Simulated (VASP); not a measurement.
Write the native input for VASP 6.6.1 that does the following.

```yaml
Task: single point
Functional: PBEsol
Potentials_or_basis: VASP PAW PBE potentials, release 64 (Cr_pv)
Cutoff: 520 eV
k_mesh: 22 × 22 × 22
Occupations: gaussian, width 0.1 eV
Spin: no spin polarisation
Dipole_correction: no
Further_INCAR_settings: ALGO = Normal; EDIFF = 1e-06; NBANDS = 12
```

The structure of Cr lies in POSCAR:

```
Cr
1.0
   -1.3456675698      1.3456675698      1.3456675698
    1.3456675698     -1.3456675698      1.3456675698
    1.3456675698      1.3456675698     -1.3456675698
Cr
1
Direct
    0.0000000000      0.0000000000      0.0000000000
```

One way to write it, as run:

INCAR

```
  ALGO = Normal
  EDIFF = 1E-6
  ENCUT = 520
  GGA = PS
  ISIF = 2
  ISMEAR = 0
  LASPH = True
  LCHARG = True
  LELF = True
  LREAL = False
  LVHAR = True
  LWAVE = False
  NBANDS = 12
  NELM = 80
  PREC = Accurate
  SIGMA = 0.1
```

KPOINTS

```
k-points
0
Gamma
  22 22 22
```

Potentials or basis: VASP PAW PBE potentials, release 64 (Cr_pv).

Run with:

```sh
$ cat potpaw_PBE.64/Cr_pv/POTCAR > POTCAR
$ mpirun -np 1 vasp_std > vasp.out
```

Results of the run:

```yaml
Pressure: 49.6 GPa
Band_gap_on_the_k_mesh: zero (bands 6 and 7 overlap by 4.28 eV)
```

Caveat: the cell stands under pressure; an empty level that is flat over the whole mesh can mark a ghost state of the potentials, or a narrow d or f band; the PAW data sets were made with another functional, which shifts forces and pressure a little; the run has no spin polarisation.

It took 46 s on 1 thread of Intel Xeon 8259CL (shared host), peak memory 0.15 GiB.
